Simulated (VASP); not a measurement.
# ZrSnS4 (an interface model) in VASP: single point with PBE+D3(BJ)

Aim: the single point of ZrSnS4 (an interface model) with PBE+D3(BJ).

All numbers are computed with VASP 6.6.1; they aren't measurements. Logs are shortened: lines on timing, memory, paths and dates and some standing lists are left out, and cuts for length are marked.

## Step 1: The cell of the first run

The cell holds layers of an interface, 6 atoms: a = 3.656 Å, b = 3.656 Å, c = 24.060 Å, α = 90.00°, β = 90.00°, γ = 120.00°.

## Step 2: Single point, PBE+D3(BJ)

Input file INCAR:

```
ALGO = Normal
DIPOL = 0.5 0.5 0.501
EDIFF = 1E-6
ENCUT = 400
GGA = PE
GGA_COMPAT = False
IDIPOL = 3
ISIF = 2
ISMEAR = 0
IVDW = 12
LASPH = True
LCHARG = False
LDIPOL = True
LREAL = False
LWAVE = False
NBANDS = 34
NELM = 120
NELMDL = -8
PREC = Accurate
SIGMA = 0.04
```

Input file KPOINTS:

```
k-points
0
Gamma
  12 12 1
```

Input file POSCAR:

```
ZrSnS4
1.0
    3.6564276499      0.0000000000      0.0000000000
   -1.8282138249      3.1665592319      0.0000000000
    0.0000000000      0.0000000000     24.0600000000
S Sn Zr
4 1 1
Direct
    0.3333333333      0.6666666667      0.3053919131
    0.6666666667      0.3333333333      0.4289749691
    0.6666666667      0.3333333333      0.5736717435
    0.3333333333      0.6666666667      0.6944850988
    0.0000000000      0.0000000000      0.3671997753
    0.0000000000      0.0000000000      0.6340171487
```

Potentials or basis: VASP PAW PBE potentials, release 64 (S, Sn_d, Zr_sv).

Launch:

```sh
$ cat potpaw_PBE.64/S/POTCAR potpaw_PBE.64/Sn_d/POTCAR potpaw_PBE.64/Zr_sv/POTCAR > POTCAR
$ mpirun -np 1 vasp_std > vasp.out
```

OUTCAR:

```text
EDIFF = 1E-6
   ENCUT = 400
   GGA = PE
   ISIF = 2
   ISMEAR = 0
   IVDW = 12
   LASPH = True
   LREAL = False
   NELM = 120
   NELMDL = -8
   PREC = Accurate
 IVDW          = 12

 ion  position               nearest neighbor table
   1  0.333  0.667  0.305-   5 2.58   5 2.58   5 2.58
   2  0.667  0.333  0.429-   5 2.58   5 2.58   5 2.58
   3  0.667  0.333  0.574-   6 2.56   6 2.56   6 2.56
   4  0.333  0.667  0.694-   6 2.56   6 2.56   6 2.56
   5  0.000  0.000  0.367-   2 2.58   2 2.58   2 2.58   1 2.58   1 2.58   1 2.58
   6  0.000  0.000  0.634-   3 2.56   3 2.56   3 2.56   4 2.56   4 2.56   4 2.56

  LATTYP: Found a hexagonal cell.
 ALAT       =     3.6564276499
 C/A-ratio  =     6.5801931020

  Lattice vectors:

 A1 = (   3.6564276499,   0.0000000000,   0.0000000000)
 A2 = (  -1.8282138249,   3.1665592319,   0.0000000000)
 A3 = (   0.0000000000,   0.0000000000,  24.0600000000)

Analysis of symmetry for initial positions (statically):
=====================================================================
 Subroutine PRICEL returns:
 Original cell was already a primitive cell.

 Routine SETGRP: Setting up the symmetry group for a
 hexagonal supercell.

 Subroutine GETGRP returns: Found  6 space group operations
 (whereof  6 operations were pure point group operations)
 out of a pool of 24 trial point group operations.

The static configuration has the point symmetry C_3v.

Analysis of symmetry for dynamics (positions and initial velocities):
=====================================================================
 Subroutine PRICEL returns:
 Original cell was already a primitive cell.

 Routine SETGRP: Setting up the symmetry group for a
 hexagonal supercell.

 Subroutine GETGRP returns: Found  6 space group operations
 (whereof  6 operations were pure point group operations)
 out of a pool of 24 trial point group operations.

The dynamic configuration has the point symmetry C_3v.

 Subroutine INISYM returns: Found  6 space group operations
 (whereof  6 operations are pure point group operations),
 and found     1 'primitive' translations

----------------------------------------------------------------------------------------

                                     Primitive cell

  volume of cell :     278.5738

  direct lattice vectors                    reciprocal lattice vectors
     3.656427650  0.000000000  0.000000000     0.273490985  0.157900094  0.000000000
    -1.828213825  3.166559232  0.000000000     0.000000000  0.315800188  0.000000000
     0.000000000  0.000000000 24.060000000     0.000000000  0.000000000  0.041562760

  length of vectors
     3.656427650  3.656427650 24.060000000     0.315800188  0.315800188  0.041562760

  position of ions in fractional coordinates (direct lattice)
     0.333333333  0.666666667  0.305391913
     0.666666667  0.333333333  0.428974969
     0.666666667  0.333333333  0.573671744
     0.333333333  0.666666667  0.694485099
     0.000000000  0.000000000  0.367199775
     0.000000000  0.000000000  0.634017149

  ion indices of the primitive-cell ions
   primitive index   ion index
                 1           1
                 2           2
                 3           3
                 4           4
                 5           5
                 6           6

----------------------------------------------------------------------------------------

 KPOINTS: k-points

Automatic generation of k-mesh.
 Grid dimensions read from file:
 generate k-points for:   12   12    1

 Generating k-lattice:

  Cartesian coordinates                     Fractional coordinates (reciprocal lattice)
     0.022790915  0.013158341  0.000000000     0.083333333  0.000000000  0.000000000
     0.000000000  0.026316682  0.000000000     0.000000000  0.083333333  0.000000000
     0.000000000  0.000000000  0.041562760     0.000000000  0.000000000  1.000000000

  Length of vectors
     0.026316682  0.026316682  0.041562760

  Shift w.r.t. Gamma in fractional coordinates (k-lattice)
     0.000000000  0.000000000  0.000000000

 Subroutine IBZKPT returns following result:
 ===========================================

 Found     19 irreducible k-points:

 Following reciprocal coordinates:
            Coordinates               Weight
  0.000000  0.000000  0.000000      1.000000
  0.083333  0.000000  0.000000      6.000000
  0.166667 -0.000000  0.000000      6.000000
  0.250000  0.000000  0.000000      6.000000
  0.333333 -0.000000  0.000000      6.000000
  0.416667  0.000000  0.000000      6.000000
[... 11 lines left out ...]
  0.333333  0.250000  0.000000     12.000000
  0.333333  0.333333  0.000000      2.000000
   k-points           NKPTS =     19   k-points in BZ     NKDIM =     19   number of bands    NBANDS=     34
   number of dos      NEDOS =    301   number of ions     NIONS =      6
   total plane-waves  NPLWV =  92160
   dimension x,y,z NGX =    24 NGY =   24 NGZ =  160
   dimension x,y,z NGXF=    48 NGYF=   48 NGZF=  320
   ions per type =               4   1   1
   NGX,Y,Z   is equivalent  to a cutoff of  10.91, 10.91, 11.06 a.u.
   NGXF,Y,Z  is equivalent  to a cutoff of  21.82, 21.82, 22.11 a.u.
 SYSTEM =  unknown system
   PREC   = accura    normal or accurate (medium, high low for compatibility)
   ISTART =      0    job   : 0-new  1-cont  2-samecut
   ICHARG =      2    charge: 1-file 2-atom 10-const
   ISPIN  =      1    spin polarized calculation?
   LNONCOLLINEAR =      F non collinear calculations
   LSORBIT =      F    spin-orbit coupling
   LASPH  =      T    aspherical Exc in radial PAW
   ENCUT  =  400.0 eV  29.40 Ry    5.42 a.u.   5.96  5.96 39.24*2*pi/ulx,y,z
   NELM   =    120;   NELMIN=  2; NELMDL= -8     # of ELM steps
   EDIFF  = 0.1E-05   stopping-criterion for ELM
   LREAL  =      F    real-space projection
   EDIFFG = 0.1E-04   stopping-criterion for IOM
   NSW    =      0    number of steps for IOM
   IBRION =     -1    ionic relax: 0-MD 1-quasi-New 2-CG
   NFREE  =      0    steps in history (QN), initial steepest desc. (CG)
   ISIF   =      2    stress and relaxation
   ISYM   =      2    0-nonsym 1-usesym 2-fastsym
   POTIM  = 0.5000    time-step for ionic-motion
   TEBEG  =    0.0;   TEEND  =   0.0 temperature during run
   PSTRESS=    0.0 pullay stress
   NELECT =      50.0000    total number of electrons
   NUPDOWN=      -1.0000    fix difference up-down
   EMIN   =  10.00;   EMAX   =-10.00  energy-range for DOS
   EFERMI =   0.00;   METHOD = LEGACY
   ISMEAR =     0;   SIGMA  =   0.04  broadening in eV -4-tet -1-fermi 0-gaus
   EFERMI_NEDOS =   21; number of points for ismear=-14 and -15
   IALGO  =     38    algorithm
   IMIX   =      4    mixing-type and parameters
     AMIX     =   0.40;   BMIX     =  1.00
     AMIX_MAG =   1.60;   BMIX_MAG =  1.00
  volume/ion in A,a.u.               =      46.43       313.32
  Fermi-wavevector in a.u.,A,eV,Ry     =   0.923460  1.745086 11.602754  0.852778
  Thomas-Fermi vector in A             =   2.049099
   LORBIT       =      0    0 simple, 1 ext, 2 COOP (PROOUT), +10 PAW based schemes
   GGA     = PE    functional components
   LHFCALC =     F    Hartree Fock is set to
   AEXX    =    0.0000 exact exchange contribution
   IVDW    =    12    specifies the selected vdW correction
   LEPSILON=     F    determine dielectric tensor
   LRPA    =     F    only Hartree local field effects (RPA)
 non-spin polarized calculation
 Gauss-broadening in eV      SIGMA  =   0.04
  energy-cutoff  :      400.00
  volume of cell :      278.57
 maximum number of plane-waves:      5110
 NGX is ok and might be reduce to    24
   NGX = 11   NGY = 11   NGZ = 79

 dipolmoment           0.000000      0.000000     -0.000017 electrons x Angstroem

 number of electron      50.0000008 magnetization

 dipolmoment           0.000000      0.000000      0.007017 electrons x Angstroem

 Free energy of the ion-electron system (eV)
  ---------------------------------------------------
  ext. energy  EPLUGINS =         0.00000000
  ---------------------------------------------------
  free energy    TOTEN  =       -34.60592006 eV

  energy without entropy =      -34.60592006  energy(sigma->0) =      -34.60592006

 E-fermi :  -0.6532     XC(G=0):  -5.1685

 val. band max:       -0.9471959800   @ k =   0.0000   0.0000   0.0000
 cond. band min:       0.1203683828   @ k =   0.5000   0.0000   0.0000
 fundamental gap:      1.0675643628
 Fermi energy:        -0.6531628591

 k-point     1 :       0.0000    0.0000    0.0000
  band No.  band energies     occupation
      1     -49.7859      2.00000
      2     -27.8538      2.00000
      3     -27.6949      2.00000
      4     -27.6949      2.00000
      5     -22.1495      2.00000
      6     -22.1495      2.00000
[... 26 lines left out ...]
     33       4.3086      0.00000
     34       4.3087      0.00000

 k-point     2 :       0.0833    0.0000    0.0000
  band No.  band energies     occupation
      1     -49.7846      2.00000
      2     -27.8498      2.00000
      3     -27.7135      2.00000
      4     -27.6989      2.00000
      5     -22.1534      2.00000
      6     -22.1452      2.00000
[... 26 lines left out ...]
     33       4.2315      0.00000
     34       4.3122      0.00000

 k-point     3 :       0.1667   -0.0000    0.0000
  band No.  band energies     occupation
      1     -49.7809      2.00000
      2     -27.8390      2.00000
      3     -27.7636      2.00000
      4     -27.7097      2.00000
      5     -22.1655      2.00000
      6     -22.1345      2.00000
[... 26 lines left out ...]
     33       4.3693      0.00000
     34       4.6944      0.00000
[... 519 lines left out ...]
 k-point    18 :       0.3333    0.2500    0.0000
  band No.  band energies     occupation
      1     -49.7643      2.00000
      2     -27.9139      2.00000
      3     -27.8352      2.00000
      4     -27.7882      2.00000
      5     -22.1882      2.00000
      6     -22.1493      2.00000
[... 26 lines left out ...]
     33       5.0626      0.00000
     34       5.8555      0.00000

 k-point    19 :       0.3333    0.3333    0.0000
  band No.  band energies     occupation
      1     -49.7636      2.00000
      2     -27.8802      2.00000
      3     -27.8798      2.00000
      4     -27.7864      2.00000
      5     -22.1694      2.00000
      6     -22.1691      2.00000
[... 26 lines left out ...]
     33       4.8774      0.00000
     34       6.1660      0.00000

------------------------ aborting loop because EDIFF is reached ----------------------------------------

 vacuum level on the upper side and lower side of the slab       (xc-potential included)        -0.119        -0.250

 Edisp (eV)   -1.62740

 E8    (eV) :    -0.7003

  FORCE on cell =-STRESS in cart. coord.  units (eV):
  Direction    XX          YY          ZZ          XY          YZ          ZX
  --------------------------------------------------------------------------------------
  -------------------------------------------------------------------------------------
  Total      -0.24679    -0.24679    -0.09201    -0.00000     0.00000    -0.00000
  in kB      -1.41940    -1.41940    -0.52918    -0.00000     0.00000    -0.00000
  external pressure =       -1.12 kB  Pullay stress =        0.00 kB

 VOLUME and BASIS-vectors are now :
 -----------------------------------------------------------------------------
  energy-cutoff  :      400.00
  volume of cell :      278.57
      direct lattice vectors                 reciprocal lattice vectors
     3.656427650  0.000000000  0.000000000     0.273490985  0.157900094  0.000000000
    -1.828213825  3.166559232  0.000000000     0.000000000  0.315800188  0.000000000
     0.000000000  0.000000000 24.060000000     0.000000000  0.000000000  0.041562760

 POSITION                                       TOTAL-FORCE (eV/Angst)
 -----------------------------------------------------------------------------------
     -0.00000      2.11104      7.34773         0.000000     -0.000000      0.006737
      1.82821      1.05552     10.32114        -0.000000      0.000000     -0.005823
      1.82821      1.05552     13.80254         0.000000      0.000000     -0.007993
     -0.00000      2.11104     16.70931        -0.000000      0.000000      0.006637
      0.00000      0.00000      8.83483         0.000000      0.000000      0.000492
      0.00000      0.00000     15.25445         0.000000      0.000000     -0.000050
 -----------------------------------------------------------------------------------
    total drift:                               -0.000000     -0.000000     -0.000077

  FREE ENERGIE OF THE ION-ELECTRON SYSTEM (eV)
  ---------------------------------------------------
  free  energy   TOTEN  =       -36.2333187080 eV

  energy  without entropy=      -36.2333187080  energy(sigma->0) =      -36.23331871

 vacuum level on the upper side and lower side of the slab         5.363         5.227
```

Run time: 3.3 min. Hardware: 1 thread of Intel Xeon (Emerald Rapids), shared host; peak memory 0.36 GiB.

What came out:

```
Free energy                : -36.2333 eV
Largest force              : 0.008 eV/Å
Band gap on the k mesh     : 1.07 eV (least direct gap 1.70 eV)
Dispersion energy per atom : -0.271 eV
```

Forces in eV/Å, atoms in the order of the input:
```
S    0.000  0.000  0.007
S    0.000  0.000 -0.006
S    0.000  0.000 -0.008
S    0.000  0.000  0.007
Sn   0.000  0.000  0.000
Zr   0.000  0.000  0.000
```

Levels at points of the mesh, in eV from the valence-band top:
```csv
k point,band 22,band 23,band 24,band 25,band 26,band 27,band 28,band 29
"(0.00, 0.00, 0.00)",-0.51,-0.51,0.00,0.00,1.70,1.70,2.06,2.68
"(0.50, 0.00, 0.00)",-1.27,-0.93,-0.82,-0.69,1.07,1.22,3.44,3.76
```

Caveat: spin-orbit coupling is left out, which moves the levels of the heavy elements.
